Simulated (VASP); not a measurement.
# MgS (R3m) in VASP: notebook

Runs on MgS. Level: PBE. Tasks: single point.

Program: VASP 6.6.1. These are calculated values, not measurements. Logs are shortened: lines on timing, memory, paths and dates and some standing lists are left out, and cuts for length are marked.

## Step 1: The cell of the first run

Symmetry: R3m, No. 160, trigonal system. The conventional cell has a = 3.978 Å, b = 3.978 Å, c = 19.489 Å, α = 90.00°, β = 90.00°, γ = 120.00°. Within 3.2 Å of Mg (site symmetry 3m) lie 4 S at 2.42 to 2.54 Å. Within 3.1 Å of Mg (site symmetry 3m) lie 4 S at 2.34 to 2.45 Å. Within 3.1 Å of S (site symmetry 3m) lie 4 Mg at 2.34 to 2.42 Å. S (site symmetry 3m) has 4 Mg at 2.45 to 2.54 Å within 3.2 Å.

## Step 2: Single point, PBE (atoms displaced along a vibrational mode, the cell strained)

Input file INCAR:

```
  PREC = Accurate
  ENCUT = 520
  EDIFF = 1E-6
  ISMEAR = 0
  SIGMA = 0.05
  LREAL = False
  LASPH = True
  NELM = 100
  ALGO = Normal
  ISIF = 2
  LWAVE = False
  LCHARG = False
  GGA = PE
  ISYM = 0
  NBANDS = 16
```

Input file KPOINTS:

```
regular mesh
0
Gamma
  9 9 8
```

Input file POSCAR:

```
MgS
1.0
    0.0000000000     -2.8129831394     -2.8129831394
   -2.8129831394      0.0000000000     -2.8129831394
    2.8129831394      2.8129831394     -5.6259662788
Mg S
2 2
Direct
    0.0035466883      0.0035466883     -0.0106406621
    0.4964533117      0.4964533117      0.5106406621
    0.3765398852      0.3765398852      0.8703808379
    0.8734601148      0.8734601148      0.3796191621
```

Potentials or basis: VASP PAW PBE potentials, release 64 (Mg, S).

Started as:

```bash
cat potpaw_PBE.64/Mg/POTCAR potpaw_PBE.64/S/POTCAR > POTCAR
mpirun -np 1 vasp_std > vasp.out
```

OUTCAR:

```text
PREC = Accurate
   ENCUT = 520
   EDIFF = 1E-6
   ISMEAR = 0
   LREAL = False
   LASPH = True
   NELM = 100
   ISIF = 2
   GGA = PE
   ISYM = 0

 ion  position               nearest neighbor table
   1  0.004  0.004  0.989-   3 2.42   3 2.42   3 2.42   4 2.54
   2  0.496  0.496  0.511-   3 2.34   4 2.45   4 2.45   4 2.45
   3  0.377  0.377  0.870-   2 2.34   1 2.42   1 2.42   1 2.42
   4  0.873  0.873  0.380-   2 2.45   2 2.45   2 2.45   1 2.54

IMPORTANT INFORMATION: All symmetrisations will be switched off!
NOSYMM: (Re-)initialisation of all symmetry stuff for point group C_1.

----------------------------------------------------------------------------------------

                                     Primitive cell

  volume of cell :      89.0351

  direct lattice vectors                    reciprocal lattice vectors
     0.000000000 -2.812983139 -2.812983139     0.088873622 -0.266620866 -0.088873622
    -2.812983139  0.000000000 -2.812983139    -0.266620866  0.088873622 -0.088873622
     2.812983139  2.812983139 -5.625966279     0.088873622  0.088873622 -0.088873622

  length of vectors
     3.978158906  3.978158906  6.890373347     0.294760458  0.294760458  0.153933629

  position of ions in fractional coordinates (direct lattice)
     0.003546688  0.003546688  0.989359338
     0.496453312  0.496453312  0.510640662
     0.376539885  0.376539885  0.870380838
     0.873460115  0.873460115  0.379619162

  ion indices of the primitive-cell ions
   primitive index   ion index
                 1           1
                 2           2
                 3           3
                 4           4

----------------------------------------------------------------------------------------

 KPOINTS: regular mesh

Automatic generation of k-mesh.
 Grid dimensions read from file:
 generate k-points for:    9    9    8

 Generating k-lattice:

  Cartesian coordinates                     Fractional coordinates (reciprocal lattice)
     0.009874847 -0.029624541 -0.009874847     0.111111111  0.000000000  0.000000000
    -0.029624541  0.009874847 -0.009874847     0.000000000  0.111111111  0.000000000
     0.011109203  0.011109203 -0.011109203     0.000000000  0.000000000  0.125000000

  Length of vectors
     0.032751162  0.032751162  0.019241704

  Shift w.r.t. Gamma in fractional coordinates (k-lattice)
     0.000000000  0.000000000  0.000000000

 -----------------------------------------------------------------------------
|                                                                             |
|           W    W    AA    RRRRR   N    N  II  N    N   GGGG   !!!           |
|           W    W   A  A   R    R  NN   N  II  NN   N  G    G  !!!           |
|           W    W  A    A  R    R  N N  N  II  N N  N  G       !!!           |
|           W WW W  AAAAAA  RRRRR   N  N N  II  N  N N  G  GGG   !            |
|           WW  WW  A    A  R   R   N   NN  II  N   NN  G    G                |
|           W    W  A    A  R    R  N    N  II  N    N   GGGG   !!!           |
|                                                                             |
|     Your reciprocal lattice and k-lattice belong to different lattice       |
|     classes:                                                                |
|                                                                             |
|        The reciprocal lattice is rhombohedral (trigonal),                   |
|        whereas your k-lattice is base-centered monoclinic.                  |
|                                                                             |
|     Results are often still useful ...                                      |
|                                                                             |
 -----------------------------------------------------------------------------

 WARNING: IBZKPT: internal override: KBLOWUP is changed to .FALSE.
      ... skipping the blow-up phase ...

 Subroutine IBZKPT returns following result:
 ===========================================

 Found    325 irreducible k-points:

 Following reciprocal coordinates:
            Coordinates               Weight
  0.000000  0.000000  0.000000      1.000000
  0.111111  0.000000 -0.000000      2.000000
  0.222222  0.000000 -0.000000      2.000000
  0.333333  0.000000 -0.000000      2.000000
  0.444444  0.000000 -0.000000      2.000000
  0.000000  0.111111 -0.000000      2.000000
[... 16 lines left out ...]
 -0.111111  0.222222 -0.000000      2.000000
  0.000000  0.333333 -0.000000      2.000000
 [... further k-points ...]
   k-points           NKPTS =    325   k-points in BZ     NKDIM =    325   number of bands    NBANDS=     16
   number of dos      NEDOS =    301   number of ions     NIONS =      4
   total plane-waves  NPLWV =  48600
   dimension x,y,z NGX =    30 NGY =   30 NGZ =   54
   dimension x,y,z NGXF=    60 NGYF=   60 NGZF=  108
   ions per type =               2   2
   NGX,Y,Z   is equivalent  to a cutoff of  12.54, 12.54, 13.03 a.u.
   NGXF,Y,Z  is equivalent  to a cutoff of  25.07, 25.07, 26.06 a.u.
 SYSTEM =  unknown system
   PREC   = accura    normal or accurate (medium, high low for compatibility)
   ISTART =      0    job   : 0-new  1-cont  2-samecut
   ICHARG =      2    charge: 1-file 2-atom 10-const
   ISPIN  =      1    spin polarized calculation?
   LNONCOLLINEAR =      F non collinear calculations
   LSORBIT =      F    spin-orbit coupling
   LASPH  =      T    aspherical Exc in radial PAW
   ENCUT  =  520.0 eV  38.22 Ry    6.18 a.u.   7.40  7.40 12.81*2*pi/ulx,y,z
   NELM   =    100;   NELMIN=  2; NELMDL= -5     # of ELM steps
   EDIFF  = 0.1E-05   stopping-criterion for ELM
   LREAL  =      F    real-space projection
   EDIFFG = 0.1E-04   stopping-criterion for IOM
   NSW    =      0    number of steps for IOM
   IBRION =     -1    ionic relax: 0-MD 1-quasi-New 2-CG
   NFREE  =      0    steps in history (QN), initial steepest desc. (CG)
   ISIF   =      2    stress and relaxation
   ISYM   =      0    0-nonsym 1-usesym 2-fastsym
   POTIM  = 0.5000    time-step for ionic-motion
   TEBEG  =    0.0;   TEEND  =   0.0 temperature during run
   PSTRESS=    0.0 pullay stress
   NELECT =      16.0000    total number of electrons
   NUPDOWN=      -1.0000    fix difference up-down
   EMIN   =  10.00;   EMAX   =-10.00  energy-range for DOS
   EFERMI =   0.00;   METHOD = LEGACY
   ISMEAR =     0;   SIGMA  =   0.05  broadening in eV -4-tet -1-fermi 0-gaus
   EFERMI_NEDOS =   21; number of points for ismear=-14 and -15
   IALGO  =     38    algorithm
   IMIX   =      4    mixing-type and parameters
     AMIX     =   0.40;   BMIX     =  1.00
     AMIX_MAG =   1.60;   BMIX_MAG =  1.00
  volume/ion in A,a.u.               =      22.26       150.21
  Fermi-wavevector in a.u.,A,eV,Ry     =   0.923835  1.745795 11.612177  0.853471
  Thomas-Fermi vector in A             =   2.049515
   LORBIT       =      0    0 simple, 1 ext, 2 COOP (PROOUT), +10 PAW based schemes
   GGA     = PE    functional components
   LHFCALC =     F    Hartree Fock is set to
   AEXX    =    0.0000 exact exchange contribution
   IVDW    =     0    specifies the selected vdW correction
   LEPSILON=     F    determine dielectric tensor
   LRPA    =     F    only Hartree local field effects (RPA)
 non-spin polarized calculation
 Gauss-broadening in eV      SIGMA  =   0.05
  energy-cutoff  :      520.00
  volume of cell :       89.04
 maximum number of plane-waves:      2437
 NGX is ok and might be reduce to    30

 number of electron      16.0000001 magnetization

 Free energy of the ion-electron system (eV)
  ---------------------------------------------------
  ext. energy  EPLUGINS =         0.00000000
  ---------------------------------------------------
  free energy    TOTEN  =       -16.85948102 eV

  energy without entropy =      -16.85948102  energy(sigma->0) =      -16.85948102

 E-fermi :   1.6030     XC(G=0):  -8.4619

 val. band max:        1.3285642789   @ k =   0.0000   0.0000   0.0000
 cond. band min:       4.7047969404   @ k =   0.0000   0.0000   0.0000
 fundamental gap:      3.3762326614
 Fermi energy:         1.6029520396

 k-point     1 :       0.0000    0.0000    0.0000
  band No.  band energies     occupation
      1     -10.2429      2.00000
      2      -9.3575      2.00000
      3      -2.0239      2.00000
      4       0.6919      2.00000
      5       0.6919      2.00000
      6       1.1936      2.00000
[... 8 lines left out ...]
     15       9.2409      0.00000
     16       9.9308      0.00000

 k-point     2 :       0.1111    0.0000   -0.0000
  band No.  band energies     occupation
      1     -10.1800      2.00000
      2      -9.3223      2.00000
      3      -1.9173      2.00000
      4       0.3011      2.00000
      5       0.6238      2.00000
      6       0.8818      2.00000
[... 8 lines left out ...]
     15       9.4462      0.00000
     16      10.2863      0.00000

 k-point     3 :       0.2222    0.0000   -0.0000
  band No.  band energies     occupation
      1     -10.0099      2.00000
      2      -9.2333      2.00000
      3      -1.6171      2.00000
      4      -0.4993      2.00000
      5       0.0377      2.00000
      6       0.4631      2.00000
[... 8 lines left out ...]
     15       9.9585      0.00000
     16      10.1163      0.00000

 k-point     4 :       0.3333    0.0000   -0.0000
  band No.  band energies     occupation
      1      -9.7911      2.00000
      2      -9.1363      2.00000
      3      -1.3475      2.00000
      4      -1.0955      2.00000
      5      -0.6682      2.00000
      6       0.2973      2.00000
[... 8 lines left out ...]
     15      10.2360      0.00000
     16      10.7460      0.00000

 k-point     5 :       0.4444    0.0000   -0.0000
  band No.  band energies     occupation
      1      -9.6262      2.00000
      2      -9.0811      2.00000
      3      -1.7077      2.00000
      4      -1.2386      2.00000
      5      -0.4973      2.00000
      6       0.1849      2.00000
[... 8 lines left out ...]
     15      10.3175      0.00000
     16      10.7790      0.00000

 k-point     6 :       0.0000    0.1111   -0.0000
  band No.  band energies     occupation
      1     -10.1800      2.00000
      2      -9.3223      2.00000
      3      -1.9173      2.00000
      4       0.3011      2.00000
      5       0.6238      2.00000
      6       0.8818      2.00000
[... 8 lines left out ...]
     15       9.4462      0.00000
     16      10.2863      0.00000
[... 267 lines left out ...]
 k-point    21 :      -0.3333    0.2222    0.0000
  band No.  band energies     occupation
      1      -9.5762      2.00000
      2      -9.0274      2.00000
      3      -1.5349      2.00000
      4      -1.1360      2.00000
      5      -0.7062      2.00000
      6      -0.4444      2.00000
[... 8 lines left out ...]
     15      10.2153      0.00000
     16      10.5132      0.00000

 k-point    22 :      -0.2222    0.2222    0.0000
  band No.  band energies     occupation
      1      -9.7040      2.00000
      2      -9.0725      2.00000
      3      -1.3413      2.00000
      4      -1.1092      2.00000
      5      -0.6295      2.00000
      6      -0.2847      2.00000
[... 8 lines left out ...]
     15       9.8685      0.00000
     16      10.0631      0.00000

 k-point    23 :      -0.1111    0.2222   -0.0000
  band No.  band energies     occupation
      1      -9.8755      2.00000
      2      -9.1547      2.00000
      3      -1.4052      2.00000
      4      -0.9216      2.00000
      5      -0.3941      2.00000
      6       0.1671      2.00000
[... 8 lines left out ...]
     15       9.9080      0.00000
     16      10.5549      0.00000

 k-point    24 :       0.0000    0.3333   -0.0000
  band No.  band energies     occupation
      1      -9.7911      2.00000
      2      -9.1363      2.00000
      3      -1.3475      2.00000
      4      -1.0955      2.00000
      5      -0.6682      2.00000
      6       0.2973      2.00000
[... 8 lines left out ...]
     15      10.2360      0.00000
     16      10.7460      0.00000

 [... further k-points ...]

------------------------ aborting loop because EDIFF is reached ----------------------------------------

  FORCE on cell =-STRESS in cart. coord.  units (eV):
  Direction    XX          YY          ZZ          XY          YZ          ZX
  --------------------------------------------------------------------------------------
  -------------------------------------------------------------------------------------
  Total        1.3217002      1.3217002      1.3217643      0.1285225     -0.1284930     -0.1284940
  in kB       23.7838502     23.7838505     23.7850029      2.3127486     -2.3122171     -2.3122354
  external PRESSURE =      23.7842345 kB  Pullay stress =       0.0000000 kB

 VOLUME and BASIS-vectors are now :
 -----------------------------------------------------------------------------
  energy-cutoff  :      520.00
  volume of cell :       89.04
      direct lattice vectors                 reciprocal lattice vectors
     0.000000000 -2.812983139 -2.812983139     0.088873622 -0.266620866 -0.088873622
    -2.812983139  0.000000000 -2.812983139    -0.266620866  0.088873622 -0.088873622
     2.812983139  2.812983139 -5.625966279     0.088873622  0.088873622 -0.088873622

 POSITION                                       TOTAL-FORCE (eV/Angst)
 -----------------------------------------------------------------------------------
      2.77307      2.77307     -5.58606         0.368678      0.368678     -0.368699
      0.03991      0.03991     -5.66588        -0.504311     -0.504311      0.504330
      1.38917      1.38917     -7.01513         0.334050      0.334050     -0.333912
     -1.38917     -1.38917     -7.04978        -0.198417     -0.198417      0.198281
 -----------------------------------------------------------------------------------
    total drift:                                0.000019      0.000018     -0.000018

  FREE ENERGIE OF THE ION-ELECTRON SYSTEM (eV)
  ---------------------------------------------------
  free  energy   TOTEN  =       -16.8594810217 eV

  energy  without entropy=      -16.8594810217  energy(sigma->0) =      -16.85948102
```

Run time: 9.7 min. Hardware: 1 thread of Intel Xeon 8259CL, shared host; peak memory 0.5 GiB.

What came out:

- Free energy: -16.8595 eV
- Pressure: 2.4 GPa
- Largest force: 0.874 eV/Å
- Band gap on the k mesh: 3.38 eV

Forces in eV/Å, atoms in the order of the input:
```
Mg   0.369  0.369 -0.369
Mg  -0.504 -0.504  0.504
S    0.334  0.334 -0.334
S   -0.198 -0.198  0.198
```

Stress tensor (GPa, compression positive):
```
 2.38  0.23 -0.23
 0.23  2.38 -0.23
-0.23 -0.23  2.38
```

Caveat: the cell differs from its parent crystal (atoms displaced along a vibrational mode, the cell strained).

## Step 3: Single point, PBE (atoms displaced along a vibrational mode)

Input file INCAR:

```
PREC = Accurate
ENCUT = 520
EDIFF = 1E-6
ISMEAR = 0
SIGMA = 0.05
LREAL = F
LASPH = T
NELM = 60
ALGO = Normal
ISIF = 2
LWAVE = F
LCHARG = F
GGA = PE
NBANDS = 16
ISYM = 0
```

Input file KPOINTS:

```
Automatic mesh
0
Gamma
  9 9 8
```

Input file POSCAR:

```
MgS
1.0
    0.0000000000     -2.8485905209     -2.8485905209
   -2.8485905209      0.0000000000     -2.8485905209
    2.8485905209      2.8485905209     -5.6971810419
Mg S
2 2
Direct
    0.0035466883      0.0035466883     -0.0106406621
    0.4964533117      0.4964533117      0.5106406621
    0.3765398852      0.3765398852      0.8703808379
    0.8734601148      0.8734601148      0.3796191621
```

Potentials or basis: VASP PAW PBE potentials, release 64 (Mg, S).

Started as:

```bash
cat potpaw_PBE.64/Mg/POTCAR potpaw_PBE.64/S/POTCAR > POTCAR
mpirun -np 1 vasp_std > vasp.out
```

Wall time 9.3 min (1 thread of Intel Xeon 6975P-C (Granite Rapids), shared host); peak memory 0.54 GiB.

The run converged. Its results:

* Free energy: -16.8857 eV
* Pressure: 0.1 GPa
* Largest force: 0.800 eV/Å
* Band gap on the k mesh: 3.19 eV

Forces in eV/Å, atoms in the order of the input:
```
Mg   0.337  0.337 -0.337
Mg  -0.462 -0.462  0.462
S    0.294  0.294 -0.294
S   -0.169 -0.169  0.169
```

Stress tensor (GPa, compression positive):
```
 0.10  0.21 -0.21
 0.21  0.10 -0.21
-0.21 -0.21  0.10
```

Levels at points of the mesh, in eV from the valence-band top:
| k point | band 5 | band 6 | band 7 | band 8 | band 9 | band 10 | band 11 | band 12 |
| --- | --- | --- | --- | --- | --- | --- | --- | --- |
| (0.00, 0.00, 0.00) | -0.63 | -0.14 | 0.00 | 0.00 | 3.19 | 4.92 | 7.37 | 7.37 |
| (0.00, 0.00, 0.50) | -0.59 | -0.59 | -0.05 | -0.05 | 4.55 | 4.91 | 7.30 | 7.74 |

Caveat: the cell differs from its parent crystal (atoms displaced along a vibrational mode). A k mesh can miss the band edges.
